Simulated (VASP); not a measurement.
ScAl:

```
CELL_PARAMETERS angstrom
2.27803 -5.34786 0.03687
2.10114 5.27497 0.01383
0.04419 -0.00827 3.74595
ATOMIC_POSITIONS crystal
Sc 0.85497 0.11383 0.24647
Sc 0.13206 0.86014 0.74666
Al 0.57293 0.38400 0.23971
Al 0.40130 0.57753 0.75582
```

This cell differs from its parent crystal: atoms moved at random and the cell strained at random.

Base run:

```yaml
Program: VASP 6.6.1
Functional: PBEsol
Potentials_or_basis: VASP PAW PBE potentials, release 64 (Sc_sv, Al)
Cutoff: 520 eV
k_mesh: 8 × 8 × 8
Occupations: gaussian, width 0.1 eV
Spin: no spin polarisation
```

Its results: band gap on the k mesh zero (bands 14 and 15 overlap by 1.19 eV); pressure -3.2 GPa; largest force 0.660 eV/Å.

The run is repeated on the same cell with these changes: k mesh from 8 × 8 × 8 to 2 × 2 × 2. What comes out?

Band gap on the k mesh zero (bands 14 and 15 overlap by 0.78 eV); pressure -3.9 GPa; largest force 0.630 eV/Å.

Caveats: some runs use coarse meshes; the PAW data sets were made with another functional, which shifts forces and pressure a little; the cell stands under tension (at least some runs).

Timing: of two timed runs behind this (PBEsol single point; inputs of 4 atoms), the shorter took 18 s of wall time and the longer 5.7 min, on one MPI rank of AMD EPYC 9R45 (Zen 5). Launch command: `mpirun -np 1 vasp_std > vasp.out`. The hosts were shared, so the times are rough.
